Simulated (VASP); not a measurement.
# HfN in VASP: further runs

Runs on HfN. Level: PBEsol. Tasks: single point.

All numbers are computed with VASP 6.6.1; they aren't measurements. Logs are shortened: lines on timing, memory, paths and dates and some standing lists are left out, and cuts for length are marked.

**1. The cell of the first run**

The cell holds a slab with vacuum, 14 atoms: a = 3.183 Å, b = 4.502 Å, c = 24.549 Å, α = 90.00°, β = 90.00°, γ = 90.00°.

**2. Single point, PBEsol**

INCAR reads:

```
PREC     = Accurate       # precision mode
ENCUT    = 520            # plane-wave cutoff, eV
EDIFF    = 1E-6           # SCF threshold, eV
ISMEAR   = 0              # smearing method
SIGMA    = 0.1            # smearing width, eV
LREAL    = F              # projectors in reciprocal space
LASPH    = T              # aspherical terms in the spheres
NELM     = 60             # most SCF steps
ALGO     = Normal         # electronic algorithm
ISIF     = 2              # what is computed and relaxed
LWAVE    = F              # write WAVECAR
LCHARG   = F              # write CHGCAR
LDIPOL   = T            
IDIPOL   = 3            
DIPOL    = 0.5 0.5 0.500
GGA      = PS             # functional
NBANDS   = 66             # bands
KPAR     = 2
```

KPOINTS reads:

```
Automatic mesh
0
Gamma
  11 8 1
```

POSCAR reads:

```
HfN
1.0
    3.1830776068      0.0000000000      0.0000000000
    0.0000000000      4.5015515216      0.0000000000
    0.0000000000      0.0000000000     24.5492328204
Hf N
7 7
Direct
    0.5000000000      0.0000000000      0.3055085287
    0.0000000000      0.5000000000      0.3703390191
    0.5000000000      0.0000000000      0.4351695096
    0.0000000000      0.5000000000      0.5000000000
    0.5000000000      0.0000000000      0.5648304904
    0.0000000000      0.5000000000      0.6296609809
    0.5000000000      0.0000000000      0.6944914713
    0.5000000000      0.5000000000      0.3055085287
    0.0000000000      0.0000000000      0.3703390191
    0.5000000000      0.5000000000      0.4351695096
    0.0000000000      0.0000000000      0.5000000000
    0.5000000000      0.5000000000      0.5648304904
    0.0000000000      0.0000000000      0.6296609809
    0.5000000000      0.5000000000      0.6944914713
```

Potentials or basis: VASP PAW PBE potentials, release 64 (Hf_pv, N).

Run with:

```console
$ cat potpaw_PBE.64/Hf_pv/POTCAR potpaw_PBE.64/N/POTCAR > POTCAR
$ mpirun -np 2 vasp_std > vasp.out
```

OUTCAR:

```text
PREC = Accurate
   ENCUT = 520
   EDIFF = 1E-6
   ISMEAR = 0
   LREAL = F
   LASPH = T
   NELM = 60
   ISIF = 2
   GGA = PS

 ion  position               nearest neighbor table
   1  0.500  0.000  0.306-   9 2.25   9 2.25   8 2.25   8 2.25   2 3.18   2 3.18   2 3.18   2 3.18
                             3 3.18
   2  0.000  0.500  0.370-   8 2.25   8 2.25   9 2.25   9 2.25  10 2.25  10 2.25   1 3.18   1 3.18
                             1 3.18   1 3.18   3 3.18   3 3.18   3 3.18   3 3.18   4 3.18
   3  0.500  0.000  0.435-  11 2.25  11 2.25  10 2.25  10 2.25   9 2.25   9 2.25   5 3.18   4 3.18
                             4 3.18   4 3.18   4 3.18   2 3.18   2 3.18   2 3.18   2 3.18   1 3.18
   4  0.000  0.500  0.500-  10 2.25  12 2.25  10 2.25  12 2.25  11 2.25  11 2.25   5 3.18   5 3.18
                             3 3.18   5 3.18   3 3.18   3 3.18   3 3.18   5 3.18   2 3.18   6 3.18
   5  0.500  0.000  0.565-  11 2.25  11 2.25  12 2.25  12 2.25  13 2.25  13 2.25   3 3.18   4 3.18
                             4 3.18   4 3.18   4 3.18   6 3.18   6 3.18   6 3.18   6 3.18   7 3.18
   6  0.000  0.500  0.630-  14 2.25  14 2.25  13 2.25  13 2.25  12 2.25  12 2.25   7 3.18   7 3.18
                             7 3.18   7 3.18   5 3.18   5 3.18   5 3.18   5 3.18   4 3.18
   7  0.500  0.000  0.694-  13 2.25  13 2.25  14 2.25  14 2.25   6 3.18   6 3.18   6 3.18   6 3.18
                             5 3.18
   8  0.500  0.500  0.306-   2 2.25   2 2.25   1 2.25   1 2.25
   9  0.000  0.000  0.370-   1 2.25   1 2.25   2 2.25   2 2.25   3 2.25   3 2.25
  10  0.500  0.500  0.435-   4 2.25   4 2.25   3 2.25   3 2.25   2 2.25   2 2.25
  11  0.000  0.000  0.500-   3 2.25   5 2.25   3 2.25   5 2.25   4 2.25   4 2.25
  12  0.500  0.500  0.565-   4 2.25   4 2.25   5 2.25   5 2.25   6 2.25   6 2.25
  13  0.000  0.000  0.630-   7 2.25   7 2.25   6 2.25   6 2.25   5 2.25   5 2.25
  14  0.500  0.500  0.694-   6 2.25   6 2.25   7 2.25   7 2.25

  LATTYP: Found a simple orthorhombic cell.
 ALAT       =     3.1830776068
 B/A-ratio  =     1.4142135624
 C/A-ratio  =     7.7124204474

  Lattice vectors:

 A1 = (   3.1830776068,   0.0000000000,   0.0000000000)
 A2 = (   0.0000000000,   4.5015515216,   0.0000000000)
 A3 = (   0.0000000000,   0.0000000000,  24.5492328204)

Analysis of symmetry for initial positions (statically):
=====================================================================
 Subroutine PRICEL returns:
 Original cell was already a primitive cell.

 Routine SETGRP: Setting up the symmetry group for a
 simple orthorhombic supercell.

 Subroutine GETGRP returns: Found  8 space group operations
 (whereof  8 operations were pure point group operations)
 out of a pool of  8 trial point group operations.

The static configuration has the point symmetry D_2h.

Analysis of symmetry for dynamics (positions and initial velocities):
=====================================================================
 Subroutine PRICEL returns:
 Original cell was already a primitive cell.

 Routine SETGRP: Setting up the symmetry group for a
 simple orthorhombic supercell.

 Subroutine GETGRP returns: Found  8 space group operations
 (whereof  8 operations were pure point group operations)
 out of a pool of  8 trial point group operations.

The dynamic configuration has the point symmetry D_2h.

 Subroutine INISYM returns: Found  8 space group operations
 (whereof  8 operations are pure point group operations),
 and found     1 'primitive' translations

----------------------------------------------------------------------------------------

                                     Primitive cell

  volume of cell :     351.7607

  direct lattice vectors                    reciprocal lattice vectors
     3.183077607  0.000000000  0.000000000     0.314161363  0.000000000  0.000000000
     0.000000000  4.501551522  0.000000000     0.000000000  0.222145630  0.000000000
     0.000000000  0.000000000 24.549232820     0.000000000  0.000000000  0.040734470

  length of vectors
     3.183077607  4.501551522 24.549232820     0.314161363  0.222145630  0.040734470

  position of ions in fractional coordinates (direct lattice)
     0.500000000  0.000000000  0.305508529
     0.000000000  0.500000000  0.370339019
     0.500000000  0.000000000  0.435169510
     0.000000000  0.500000000  0.500000000
     0.500000000  0.000000000  0.564830490
     0.000000000  0.500000000  0.629660981
     0.500000000  0.000000000  0.694491471
     0.500000000  0.500000000  0.305508529
     0.000000000  0.000000000  0.370339019
     0.500000000  0.500000000  0.435169510
     0.000000000  0.000000000  0.500000000
     0.500000000  0.500000000  0.564830490
     0.000000000  0.000000000  0.629660981
     0.500000000  0.500000000  0.694491471

  ion indices of the primitive-cell ions
   primitive index   ion index
                 1           1
                 2           2
                 3           3
                 4           4
                 5           5
                 6           6
                 7           7
                 8           8
                 9           9
                10          10
                11          11
                12          12
                13          13
                14          14

----------------------------------------------------------------------------------------

 KPOINTS: Automatic mesh

Automatic generation of k-mesh.
 Grid dimensions read from file:
 generate k-points for:   11    8    1

 Generating k-lattice:

  Cartesian coordinates                     Fractional coordinates (reciprocal lattice)
     0.028560124  0.000000000  0.000000000     0.090909091  0.000000000  0.000000000
     0.000000000  0.027768204  0.000000000     0.000000000  0.125000000  0.000000000
     0.000000000  0.000000000  0.040734470     0.000000000  0.000000000  1.000000000

  Length of vectors
     0.028560124  0.027768204  0.040734470

  Shift w.r.t. Gamma in fractional coordinates (k-lattice)
     0.000000000  0.000000000  0.000000000

 Subroutine IBZKPT returns following result:
 ===========================================

 Found     30 irreducible k-points:

 Following reciprocal coordinates:
            Coordinates               Weight
  0.000000  0.000000  0.000000      1.000000
  0.090909  0.000000  0.000000      2.000000
  0.181818  0.000000  0.000000      2.000000
  0.272727  0.000000  0.000000      2.000000
  0.363636  0.000000  0.000000      2.000000
  0.454545  0.000000  0.000000      2.000000
[... 16 lines left out ...]
  0.363636  0.375000  0.000000      4.000000
  0.454545  0.375000  0.000000      4.000000
 [... further k-points ...]
   k-points           NKPTS =     30   k-points in BZ     NKDIM =     30   number of bands    NBANDS=     66
   number of dos      NEDOS =    301   number of ions     NIONS =     14
   total plane-waves  NPLWV = 165888
   dimension x,y,z NGX =    24 NGY =   36 NGZ =  192
   dimension x,y,z NGXF=    48 NGYF=   72 NGZF=  384
   ions per type =               7   7
   NGX,Y,Z   is equivalent  to a cutoff of  12.53, 13.30, 13.00 a.u.
   NGXF,Y,Z  is equivalent  to a cutoff of  25.07, 26.59, 26.00 a.u.
 SYSTEM =  unknown system
   PREC   = accura    normal or accurate (medium, high low for compatibility)
   ISTART =      0    job   : 0-new  1-cont  2-samecut
   ICHARG =      2    charge: 1-file 2-atom 10-const
   ISPIN  =      1    spin polarized calculation?
   LNONCOLLINEAR =      F non collinear calculations
   LSORBIT =      F    spin-orbit coupling
   LASPH  =      T    aspherical Exc in radial PAW
   ENCUT  =  520.0 eV  38.22 Ry    6.18 a.u.   5.92  8.37 45.65*2*pi/ulx,y,z
   NELM   =     60;   NELMIN=  2; NELMDL= -5     # of ELM steps
   EDIFF  = 0.1E-05   stopping-criterion for ELM
   LREAL  =      F    real-space projection
   EDIFFG = 0.1E-04   stopping-criterion for IOM
   NSW    =      0    number of steps for IOM
   IBRION =     -1    ionic relax: 0-MD 1-quasi-New 2-CG
   NFREE  =      0    steps in history (QN), initial steepest desc. (CG)
   ISIF   =      2    stress and relaxation
   ISYM   =      2    0-nonsym 1-usesym 2-fastsym
   POTIM  = 0.5000    time-step for ionic-motion
   TEBEG  =    0.0;   TEEND  =   0.0 temperature during run
   PSTRESS=    0.0 pullay stress
   NELECT =     105.0000    total number of electrons
   NUPDOWN=      -1.0000    fix difference up-down
   EMIN   =  10.00;   EMAX   =-10.00  energy-range for DOS
   EFERMI =   0.00;   METHOD = LEGACY
   ISMEAR =     0;   SIGMA  =   0.10  broadening in eV -4-tet -1-fermi 0-gaus
   EFERMI_NEDOS =   21; number of points for ismear=-14 and -15
   IALGO  =     38    algorithm
   IMIX   =      4    mixing-type and parameters
     AMIX     =   0.40;   BMIX     =  1.00
     AMIX_MAG =   1.60;   BMIX_MAG =  1.00
  volume/ion in A,a.u.               =      25.13       169.56
  Fermi-wavevector in a.u.,A,eV,Ry     =   1.094096  2.067542 16.286803  1.197046
  Thomas-Fermi vector in A             =   2.230394
   LORBIT       =      0    0 simple, 1 ext, 2 COOP (PROOUT), +10 PAW based schemes
   GGA     = PS    functional components
   LHFCALC =     F    Hartree Fock is set to
   AEXX    =    0.0000 exact exchange contribution
   IVDW    =     0    specifies the selected vdW correction
   LEPSILON=     F    determine dielectric tensor
   LRPA    =     F    only Hartree local field effects (RPA)
 non-spin polarized calculation
 Gauss-broadening in eV      SIGMA  =   0.10
  energy-cutoff  :      520.00
  volume of cell :      351.76
 maximum number of plane-waves:      9532
 NGX is ok and might be reduce to    24
   NGX = 11   NGY = 17   NGZ = 91

 dipolmoment           0.000000      0.000000     -0.000000 electrons x Angstroem

 number of electron     104.9999987 magnetization

 dipolmoment           0.000000      0.000000      0.000000 electrons x Angstroem

 Free energy of the ion-electron system (eV)
  ---------------------------------------------------
  ext. energy  EPLUGINS =         0.00000000
  ---------------------------------------------------
  free energy    TOTEN  =      -155.17273334 eV

  energy without entropy =     -155.14166947  energy(sigma->0) =     -155.15720140

 E-fermi :   1.6827     XC(G=0):  -6.8293

 val. band max:        1.6729768581   @ k =   0.1818   0.2500   0.0000
 cond. band min:       1.6960363092   @ k =   0.1818   0.0000   0.0000
 fundamental gap:      0.0230594511
 Fermi energy:         1.6827415976

 k-point     1 :       0.0000    0.0000    0.0000
  band No.  band energies     occupation
      1     -30.1301      2.00000
      2     -30.1034      2.00000
      3     -30.0607      2.00000
      4     -29.9029      2.00000
      5     -29.8514      2.00000
      6     -29.8358      2.00000
[... 1597 lines left out ...]
     63       5.0442      0.00000
     64       5.1507      0.00000

 [... further k-points ...]

 [bands above 64 left out]

------------------------ aborting loop because EDIFF is reached ----------------------------------------

 vacuum level on the upper side and lower side of the slab       (xc-potential included)        -0.205        -0.205

  FORCE on cell =-STRESS in cart. coord.  units (eV):
  Direction    XX          YY          ZZ          XY          YZ          ZX
  --------------------------------------------------------------------------------------
  -------------------------------------------------------------------------------------
  Total       -4.2994473    -16.3989710     -6.6080102      0.0000000      0.0000000      0.0000000
  in kB      -19.5828473    -74.6929829    -30.0977415      0.0000000      0.0000000      0.0000000
  external PRESSURE =     -41.4578572 kB  Pullay stress =       0.0000000 kB

 VOLUME and BASIS-vectors are now :
 -----------------------------------------------------------------------------
  energy-cutoff  :      520.00
  volume of cell :      351.76
      direct lattice vectors                 reciprocal lattice vectors
     3.183077607  0.000000000  0.000000000     0.314161363  0.000000000  0.000000000
     0.000000000  4.501551522  0.000000000     0.000000000  0.222145630  0.000000000
     0.000000000  0.000000000 24.549232820     0.000000000  0.000000000  0.040734470

 POSITION                                       TOTAL-FORCE (eV/Angst)
 -----------------------------------------------------------------------------------
      1.59154      0.00000      7.50000         0.000000      0.000000      0.980376
      0.00000      2.25078      9.09154         0.000000      0.000000     -1.418815
      1.59154      0.00000     10.68308         0.000000      0.000000     -0.430472
      0.00000      2.25078     12.27462         0.000000      0.000000      0.000000
      1.59154      0.00000     13.86616         0.000000      0.000000      0.430472
      0.00000      2.25078     15.45769        -0.000000      0.000000      1.418815
      1.59154      0.00000     17.04923         0.000000     -0.000000     -0.980376
      1.59154      2.25078      7.50000         0.000000      0.000000      1.128497
      0.00000      0.00000      9.09154        -0.000000      0.000000     -0.602986
      1.59154      2.25078     10.68308         0.000000      0.000000      0.183993
      0.00000      0.00000     12.27462         0.000000      0.000000      0.000000
      1.59154      2.25078     13.86616         0.000000      0.000000     -0.183993
      0.00000      0.00000     15.45769         0.000000      0.000000      0.602986
      1.59154      2.25078     17.04923         0.000000     -0.000000     -1.128497
 -----------------------------------------------------------------------------------
    total drift:                                0.000000      0.000000      0.000000

  FREE ENERGIE OF THE ION-ELECTRON SYSTEM (eV)
  ---------------------------------------------------
  free  energy   TOTEN  =      -155.1727333411 eV

  energy  without entropy=     -155.1416694687  energy(sigma->0) =     -155.15720140

 vacuum level on the upper side and lower side of the slab         5.193         5.193
```

Run time: 13 min. Hardware: 2 MPI ranks of Intel Xeon Platinum 8124M at 3.00GHz (Skylake/Cascade Lake), shared host; peak memory 0.74 GiB.

Results:

```yaml
Free_energy: -155.1727 eV
Largest_force: 1.419 eV/Å
Band_gap_on_the_k_mesh: zero (an odd number of electrons rules out a gap without spin polarisation)
```

Forces in eV/Å, atoms in the order of the input:
```
Hf   0.000  0.000  0.980
Hf   0.000  0.000 -1.419
Hf   0.000  0.000 -0.430
Hf   0.000  0.000  0.000
Hf   0.000  0.000  0.430
Hf   0.000  0.000  1.419
Hf   0.000  0.000 -0.980
N    0.000  0.000  1.128
N    0.000  0.000 -0.603
N    0.000  0.000  0.184
N    0.000  0.000  0.000
N    0.000  0.000 -0.184
N    0.000  0.000  0.603
N    0.000  0.000 -1.128
```

Caveat: the PAW data sets were made with another functional, which shifts forces and pressure a little; spin-orbit coupling is left out, which moves the levels of the heavy elements; an odd number of electrons without spin polarisation forces a metal; a magnetic or distorted state may lie lower.

(Continued in part 2 of 2.)

The gap in the log of VASP goes by the Fermi energy; the results here count the filled bands.